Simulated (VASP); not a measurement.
Na3VO3F3, 10 atoms in the cell. Symmetry: R3, No. 146, trigonal system. The conventional cell has a = 5.561 Å, b = 5.561 Å, c = 14.366 Å, α = 90.00°, β = 90.00°, γ = 120.00°. Within 3.1 Å of Na (site symmetry 3) lie 3 F at 2.32 Å and 3 O at 2.34 Å. Na (site symmetry 3) has 3 F at 2.24 Å and 3 O at 2.51 Å within 3.0 Å. Na (site symmetry 3) has 3 F at 2.23 Å and 3 O at 2.38 Å within 3.0 Å. Within 2.8 Å of F (site symmetry 1) lie 1 V at 2.09 Å and 3 Na at 2.23 to 2.32 Å and 2 F at 2.55 Å and 2 O at 2.65 to 2.73 Å. Within 2.4 Å of O (site symmetry 1) lie 1 V at 1.74 Å and 2 Na at 2.34 to 2.38 Å. Within 2.3 Å of V (site symmetry 3) lie 3 O at 1.74 Å and 3 F at 2.09 Å. 

| Item | Value |
| --- | --- |
| Program | VASP 6.6.1 |
| Task | single point |
| Functional | r2SCAN |
| Potentials or basis | VASP PAW PBE potentials, release 64 (Na_pv, F, O, V_sv) |
| Cutoff | 520 eV |
| k mesh | 6 × 6 × 6 |
| Occupations | fermi-dirac, width 0.1127 eV |
| Spin | no spin polarisation |
| Dipole correction | no |
| Further INCAR settings | ALGO = Normal; EDIFF = 1e-07; NBANDS = 48 |

Potentials or basis: VASP PAW PBE potentials, release 64 (Na_pv, F, O, V_sv).

Run with:

```bash
$ cat potpaw_PBE.64/Na_pv/POTCAR potpaw_PBE.64/F/POTCAR potpaw_PBE.64/O/POTCAR potpaw_PBE.64/V_sv/POTCAR > POTCAR
$ cp INCAR.step1 INCAR
$ mpirun -np 1 vasp_std > vasp.out
$ cp INCAR.step2 INCAR
$ mpirun -np 1 vasp_std > vasp.out
```

Hardware: 1 thread of Intel(R) Xeon(R) Platinum 8175M CPU @ 2.50GHz (Skylake/Cascade Lake), with other jobs on the host.

Problem. How long does it take, and how much memory?

Solution. Run time: 24 min on 1 thread of Intel(R) Xeon(R) Platinum 8175M CPU @ 2.50GHz (Skylake/Cascade Lake), on a shared host, peak memory 0.44 GiB. Counts: k points 40.
